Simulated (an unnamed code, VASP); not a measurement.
## Ca in VASP and in the unnamed code

The input INCAR:

```
SYSTEM = Ca
PREC     = Accurate       ! precision mode
ENCUT    = 520            ! plane-wave cutoff, eV
EDIFF    = 1E-6           ! SCF threshold, eV
ISMEAR   = -1             ! smearing method
SIGMA    = 0.1            ! smearing width, eV
LREAL    = .FALSE.        ! projectors in reciprocal space
LASPH    = .TRUE.         ! aspherical terms in the spheres
NELM     = 100            ! most SCF steps
ALGO     = Normal         ! electronic algorithm
ISIF     = 2              ! what is computed and relaxed
LWAVE    = .FALSE.        ! write WAVECAR
LCHARG   = .FALSE.        ! write CHGCAR
NBANDS   = 11             ! bands
```

The input KPOINTS:

```
regular mesh
0
G
  17 17 17
  0 0 0
```

File POSCAR:

```
Ca
1.0
    0.0000000000      2.5982256073      2.5982256073
    2.5982256073      0.0000000000      2.5982256073
    2.5982256073      2.5982256073      0.0000000000
Ca
1
Direct
    0.0000000000      0.0000000000      0.0000000000
```

Input for the unnamed code:

```yaml
crystal:
  lattice:
    - [0.0, 2.5982256073, 2.5982256073]
    - [2.5982256073, 0.0, 2.5982256073]
    - [2.5982256073, 2.5982256073, 0.0]
  atoms:
    - { symbol: Ca, position: [0.0, 0.0, 0.0] }
hamiltonian:
  xc: lda
  pseudopotentials:
    kind: paw
    paw:
      Ca: "pseudopotentials/Ca.paw"
basis:
  ecutwfc: 420
  fft_grid_basis: typed
kpoints:
  mp_grid: { grid: [17, 17, 17], shift: [0, 0, 0] }
magnetization:
  spin_polarized: false
scf:
  occupations: { method: fermi_dirac, width: 0.1 }
output:
  stress: true
```

Alike in both runs: task single point; functional LDA; k mesh 17 × 17 × 17; occupations fermi-dirac, width 0.1 eV; no spin polarisation.

|  | VASP | unnamed code |
| --- | --- | --- |
| version | VASP 6.6.1 | unnamed code |
| potentials or method | VASP PAW LDA potentials, release 64 (Ca_sv), cutoff 520 eV | plane waves (420 eV) with PAW, scalar-relativistic |
| valence electrons in the cell | 10 | 10 |

```csv
,VASP,unnamed code,unnamed code less VASP
pressure (GPa),1.8,1.8,0.00
```

LDA's correlation is that of Perdew and Zunger in VASP and of Perdew and Wang (1992) in the unnamed code.
